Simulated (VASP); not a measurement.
# Cd (Im-3m) in VASP: further runs

The runs below take Cd through single point, relaxation of cell and atoms, with PBEsol.

Everything below comes from runs of VASP 6.6.1. Logs are shortened: lines on timing, memory, paths and dates and some standing lists are left out, and cuts for length are marked.

## (1) The cell of the first run

The structure is cubic, space group Im-3m (No. 229). Conventional cell: a = 3.497 Å, b = 3.497 Å, c = 3.497 Å, α = 90.00°, β = 90.00°, γ = 90.00°. Cd (site symmetry m-3m) has 14 Cd at 3.03 to 3.50 Å within 4.0 Å.

This isn't the form of Cd at room conditions, which is hcp.

## (2) Single point, PBEsol

Input file INCAR:

```
SYSTEM = Cd
ALGO = Normal
EDIFF = 1E-6
ENCUT = 500
GGA = PS
GGA_COMPAT = .FALSE.
ISIF = 2
ISMEAR = -1
LASPH = .TRUE.
LCHARG = .TRUE.
LELF = .TRUE.
LREAL = .FALSE.
LVHAR = .TRUE.
LWAVE = .FALSE.
NBANDS = 12
NELM = 120
PREC = Accurate
SIGMA = 0.05
```

Input file KPOINTS:

```
k-points
0
G
  9 9 9
  0 0 0
```

Input file POSCAR:

```
Cd
1.0
    1.7487446022      1.7487446022      1.7487446022
   -1.7487446022      1.7487446022      1.7487446022
   -1.7487446022     -1.7487446022      1.7487446022
Cd
1
Direct
    0.0000000000      0.0000000000      0.0000000000
```

Potentials or basis: VASP PAW PBE potentials, release 64 (Cd).

Started as:

```console
$ cat potpaw_PBE.64/Cd/POTCAR > POTCAR
$ mpirun -np 1 vasp_std > vasp.out
```

OUTCAR:

```text
SYSTEM = Cd
   EDIFF = 1E-6
   ENCUT = 500
   GGA = PS
   ISIF = 2
   ISMEAR = -1
   LASPH = .TRUE.
   LREAL = .FALSE.
   NELM = 120
   PREC = Accurate

 ion  position               nearest neighbor table
   1  0.000  0.000  0.000-

  LATTYP: Found a body centered cubic cell.
 ALAT       =     3.4974892044

  Lattice vectors:

 A1 = (   1.7487446022,  -1.7487446022,  -1.7487446022)
 A2 = (   1.7487446022,   1.7487446022,   1.7487446022)
 A3 = (  -1.7487446022,  -1.7487446022,   1.7487446022)

Analysis of symmetry for initial positions (statically):
=====================================================================
 Subroutine PRICEL returns:
 Original cell was already a primitive cell.

 Routine SETGRP: Setting up the symmetry group for a
 body centered cubic supercell.

 Subroutine GETGRP returns: Found 48 space group operations
 (whereof 48 operations were pure point group operations)
 out of a pool of 48 trial point group operations.

The static configuration has the point symmetry O_h .

Analysis of symmetry for dynamics (positions and initial velocities):
=====================================================================
 Subroutine PRICEL returns:
 Original cell was already a primitive cell.

 Routine SETGRP: Setting up the symmetry group for a
 body centered cubic supercell.

 Subroutine GETGRP returns: Found 48 space group operations
 (whereof 48 operations were pure point group operations)
 out of a pool of 48 trial point group operations.

The dynamic configuration has the point symmetry O_h .

 Subroutine INISYM returns: Found 48 space group operations
 (whereof 48 operations are pure point group operations),
 and found     1 'primitive' translations

----------------------------------------------------------------------------------------

                                     Primitive cell

  volume of cell :      21.3914

  direct lattice vectors                    reciprocal lattice vectors
     1.748744602  1.748744602  1.748744602     0.285919396  0.000000000  0.285919396
    -1.748744602  1.748744602  1.748744602    -0.285919396  0.285919396  0.000000000
    -1.748744602 -1.748744602  1.748744602     0.000000000 -0.285919396  0.285919396

  length of vectors
     3.028914500  3.028914500  3.028914500     0.404351087  0.404351087  0.404351087

  position of ions in fractional coordinates (direct lattice)
     0.000000000  0.000000000  0.000000000

  ion indices of the primitive-cell ions
   primitive index   ion index
                 1           1

----------------------------------------------------------------------------------------

 KPOINTS: k-points

Automatic generation of k-mesh.
 Grid dimensions read from file:
 generate k-points for:    9    9    9

 Generating k-lattice:

  Cartesian coordinates                     Fractional coordinates (reciprocal lattice)
     0.031768822  0.000000000  0.031768822     0.111111111  0.000000000  0.000000000
    -0.031768822  0.031768822  0.000000000     0.000000000  0.111111111  0.000000000
     0.000000000 -0.031768822  0.031768822     0.000000000  0.000000000  0.111111111

  Length of vectors
     0.044927899  0.044927899  0.044927899

  Shift w.r.t. Gamma in fractional coordinates (k-lattice)
     0.000000000  0.000000000  0.000000000

 Subroutine IBZKPT returns following result:
 ===========================================

 Found     35 irreducible k-points:

 Following reciprocal coordinates:
            Coordinates               Weight
  0.000000  0.000000  0.000000      1.000000
  0.111111  0.000000  0.000000     12.000000
  0.222222  0.000000  0.000000     12.000000
  0.333333  0.000000  0.000000     12.000000
  0.444444  0.000000  0.000000     12.000000
  0.222222  0.111111  0.000000     24.000000
[... 16 lines left out ...]
  0.111111 -0.444444  0.111111     24.000000
  0.222222 -0.444444  0.111111     24.000000
 [... further k-points ...]
   k-points           NKPTS =     35   k-points in BZ     NKDIM =     35   number of bands    NBANDS=     12
   number of dos      NEDOS =    301   number of ions     NIONS =      1
   total plane-waves  NPLWV =  13824
   dimension x,y,z NGX =    24 NGY =   24 NGZ =   24
   dimension x,y,z NGXF=    48 NGYF=   48 NGZF=   48
   ions per type =               1
   NGX,Y,Z   is equivalent  to a cutoff of  13.17, 13.17, 13.17 a.u.
   NGXF,Y,Z  is equivalent  to a cutoff of  26.35, 26.35, 26.35 a.u.
 SYSTEM =  Cd
   PREC   = accura    normal or accurate (medium, high low for compatibility)
   ISTART =      0    job   : 0-new  1-cont  2-samecut
   ICHARG =      2    charge: 1-file 2-atom 10-const
   ISPIN  =      1    spin polarized calculation?
   LNONCOLLINEAR =      F non collinear calculations
   LSORBIT =      F    spin-orbit coupling
   LASPH  =      T    aspherical Exc in radial PAW
   ENCUT  =  500.0 eV  36.75 Ry    6.06 a.u.   5.52  5.52  5.52*2*pi/ulx,y,z
   NELM   =    120;   NELMIN=  2; NELMDL= -5     # of ELM steps
   EDIFF  = 0.1E-05   stopping-criterion for ELM
   LREAL  =      F    real-space projection
   EDIFFG = 0.1E-04   stopping-criterion for IOM
   NSW    =      0    number of steps for IOM
   IBRION =     -1    ionic relax: 0-MD 1-quasi-New 2-CG
   NFREE  =      0    steps in history (QN), initial steepest desc. (CG)
   ISIF   =      2    stress and relaxation
   ISYM   =      2    0-nonsym 1-usesym 2-fastsym
   POTIM  = 0.5000    time-step for ionic-motion
   TEBEG  =    0.0;   TEEND  =   0.0 temperature during run
   PSTRESS=    0.0 pullay stress
   NELECT =      12.0000    total number of electrons
   NUPDOWN=      -1.0000    fix difference up-down
   EMIN   =  10.00;   EMAX   =-10.00  energy-range for DOS
   EFERMI =   0.00;   METHOD = LEGACY
   ISMEAR =    -1;   SIGMA  =   0.05  broadening in eV -4-tet -1-fermi 0-gaus
   EFERMI_NEDOS =   21; number of points for ismear=-14 and -15
   IALGO  =     38    algorithm
   IMIX   =      4    mixing-type and parameters
     AMIX     =   0.40;   BMIX     =  1.00
     AMIX_MAG =   1.60;   BMIX_MAG =  1.00
  volume/ion in A,a.u.               =      21.39       144.36
  Fermi-wavevector in a.u.,A,eV,Ry     =   1.350171  2.551454 24.802910  1.822962
  Thomas-Fermi vector in A             =   2.477698
   LORBIT       =      0    0 simple, 1 ext, 2 COOP (PROOUT), +10 PAW based schemes
   GGA     = PS    functional components
   LHFCALC =     F    Hartree Fock is set to
   AEXX    =    0.0000 exact exchange contribution
   IVDW    =     0    specifies the selected vdW correction
   LEPSILON=     F    determine dielectric tensor
   LRPA    =     F    only Hartree local field effects (RPA)
 non-spin polarized calculation
  energy-cutoff  :      500.00
  volume of cell :       21.39
 maximum number of plane-waves:       559
 NGX is ok and might be reduce to    24

 number of electron      11.9999993 magnetization

 Free energy of the ion-electron system (eV)
  ---------------------------------------------------
  ext. energy  EPLUGINS =         0.00000000
  ---------------------------------------------------
  free energy    TOTEN  =        -1.11670205 eV

  energy without entropy =       -1.11168512  energy(sigma->0) =       -1.11419359

 E-fermi :   2.9775     XC(G=0): -11.2721

 val. band max:        2.9763021096   @ k =   0.2222  -0.3333   0.1111
 cond. band min:       2.9993563449   @ k =   0.2222  -0.3333   0.1111
 fundamental gap:      0.0230542353
 Fermi energy:         2.9774819993

 k-point     1 :       0.0000    0.0000    0.0000
  band No.  band energies     occupation
      1      -6.4054      2.00000
      2      -6.4054      2.00000
      3      -6.4054      2.00000
      4      -6.1659      2.00000
      5      -5.7191      2.00000
      6      -5.7191      2.00000
      7      18.4823      0.00000
      8      18.4823      0.00000
      9      18.4823      0.00000
     10      19.5475      0.00000
     11      19.5475      0.00000
     12      19.5475      0.00000

 k-point     2 :       0.1111    0.0000    0.0000
  band No.  band energies     occupation
      1      -6.4474      2.00000
      2      -6.4134      2.00000
      3      -6.2837      2.00000
      4      -5.8369      2.00000
      5      -5.7260      2.00000
      6      -5.7171      2.00000
      7      15.5520      0.00000
      8      17.3744      0.00000
      9      17.8325      0.00000
     10      18.1086      0.00000
     11      18.5363      0.00000
     12      19.3219      0.00000

 k-point     3 :       0.2222    0.0000    0.0000
  band No.  band energies     occupation
      1      -6.5524      2.00000
      2      -6.5202      2.00000
      3      -5.9619      2.00000
      4      -5.8227      2.00000
      5      -5.7103      2.00000
      6      -4.6642      2.00000
      7      11.0252      0.00000
      8      15.3566      0.00000
      9      15.4557      0.00000
     10      17.4866      0.00000
     11      17.8989      0.00000
     12      20.5073      0.00000
[... 286 lines left out ...]
 k-point    23 :       0.1111   -0.4444    0.1111
  band No.  band energies     occupation
      1      -6.6954      2.00000
      2      -6.6626      2.00000
      3      -5.7331      2.00000
      4      -5.6869      2.00000
      5      -5.6635      2.00000
      6       0.5294      2.00000
      7       3.6979      0.00000
      8       9.1438      0.00000
      9       9.9294      0.00000
     10      20.5322      0.00000
     11      21.8367      0.00000
     12      24.8668      0.00000

 k-point    24 :       0.2222   -0.4444    0.1111
  band No.  band energies     occupation
      1      -6.6667      2.00000
      2      -6.4845      2.00000
      3      -5.9378      2.00000
      4      -5.7243      2.00000
      5      -5.6721      2.00000
      6       0.2438      2.00000
      7       5.8725      0.00000
      8       6.7776      0.00000
      9       9.3548      0.00000
     10      22.2024      0.00000
     11      23.8466      0.00000
     12      25.4850      0.00000

 [... further k-points ...]

------------------------ aborting loop because EDIFF is reached ----------------------------------------

  FORCE on cell =-STRESS in cart. coord.  units (eV):
  Direction    XX          YY          ZZ          XY          YZ          ZX
  --------------------------------------------------------------------------------------
  -------------------------------------------------------------------------------------
  Total        0.0378918      0.0378918      0.0378918     -0.0000000      0.0000000     -0.0000000
  in kB        2.8380302      2.8380302      2.8380302     -0.0000000      0.0000000     -0.0000000
  external PRESSURE =       2.8380302 kB  Pullay stress =       0.0000000 kB

 VOLUME and BASIS-vectors are now :
 -----------------------------------------------------------------------------
  energy-cutoff  :      500.00
  volume of cell :       21.39
      direct lattice vectors                 reciprocal lattice vectors
     1.748744602  1.748744602  1.748744602     0.285919396  0.000000000  0.285919396
    -1.748744602  1.748744602  1.748744602    -0.285919396  0.285919396  0.000000000
    -1.748744602 -1.748744602  1.748744602     0.000000000 -0.285919396  0.285919396

 POSITION                                       TOTAL-FORCE (eV/Angst)
 -----------------------------------------------------------------------------------
      0.00000      0.00000      0.00000         0.000000      0.000000      0.000000
 -----------------------------------------------------------------------------------
    total drift:                                0.000000     -0.000000      0.000000

  FREE ENERGIE OF THE ION-ELECTRON SYSTEM (eV)
  ---------------------------------------------------
  free  energy   TOTEN  =        -1.1167020520 eV

  energy  without entropy=       -1.1116851182  energy(sigma->0) =       -1.11419359
```

It took 12 s on 1 thread of Intel Xeon 8259CL, shared host; peak memory 0.14 GiB.

What came out:

```
Free energy            : -1.1167 eV
Pressure               : 0.3 GPa
Band gap on the k mesh : zero (bands 6 and 7 overlap by 2.84 eV)
```

Levels at points of the mesh, in eV from the Fermi level:
```tsv
k point	band 3	band 4	band 5	band 6	band 7	band 8	band 9	band 10
(0.00, 0.00, 0.00)	-9.38	-9.14	-8.70	-8.70	15.50	15.50	15.50	16.57
```

Caveat: the PAW data sets were made with another functional, which shifts forces and pressure a little.

## (3) Relaxation of cell and atoms, PBEsol

This run uses another cell than the first one, of 21.62 Å³/atom.

Input file INCAR:

```
SYSTEM = Cd
PREC = Accurate
ENCUT = 500
EDIFF = 1E-7
ISMEAR = -1
SIGMA = 0.05
LREAL = .False.
LASPH = .True.
NELM = 120
ALGO = Normal
ISIF = 3
LWAVE = .False.
LCHARG = .False.
GGA = PS
IBRION = 2
NSW = 50
EDIFFG = -0.02
GGA_COMPAT = .False.
NELMIN = 4
```

Input file KPOINTS:

```
Automatic mesh
0
Gamma
  9 9 9
  0 0 0
```

Input file POSCAR:

```
Cd
1.0
    1.7550000000      1.7550000000      1.7550000000
   -1.7550000000      1.7550000000      1.7550000000
   -1.7550000000     -1.7550000000      1.7550000000
Cd
1
Direct
    0.0000000000      0.0000000000      0.0000000000
```

Potentials or basis: VASP PAW PBE potentials, release 64 (Cd).

Started as:

```console
$ cat potpaw_PBE.64/Cd/POTCAR > POTCAR
$ mpirun -np 1 vasp_std > vasp.out
```

Wall time 15 s (1 thread of Intel Xeon 8259CL, shared host); peak memory 0.14 GiB.

Results (log left out):

```yaml
Free_energy: -1.1168 eV
Relaxed_volume: 21.54 Å³/atom
Relaxed_cell: a = 3.036 Å, b = 3.036 Å, c = 3.036 Å, α = 70.53°, β = 109.47°, γ = 70.53°
Space_group_after_relaxing_to_0.1_Å: Im-3m (No. 229)
Energy_gained_by_relaxing: 0.1 meV/atom
Ionic_steps: 2
Pressure_after_relaxing: 0.0 GPa
Band_gap_on_the_k_mesh: zero (bands 6 and 7 overlap by 2.83 eV)
```

Final structure:
```cif
data_structure
_symmetry_space_group_name_H-M 'P 1'
_symmetry_Int_Tables_number 1
_cell_length_a 3.0361
_cell_length_b 3.0361
_cell_length_c 3.0361
_cell_angle_alpha 70.529
_cell_angle_beta 109.471
_cell_angle_gamma 70.529
_cell_volume 21.54
loop_
_atom_site_label
_atom_site_type_symbol
_atom_site_fract_x
_atom_site_fract_y
_atom_site_fract_z
_atom_site_occupancy
Cd1 Cd 0.00000 0.00000 0.00000 1
```

Levels at points of the mesh, in eV from the Fermi level:
```
           k point  band 4  band 5  band 6  band 7  band 8  band 9
(0.00, 0.00, 0.00)   -9.09   -8.68   -8.68   15.48   15.48   15.48
```

Caveat: the PAW data sets were made with another functional, which shifts forces and pressure a little.

The gap in the log of VASP goes by the Fermi energy; the results here count the filled bands.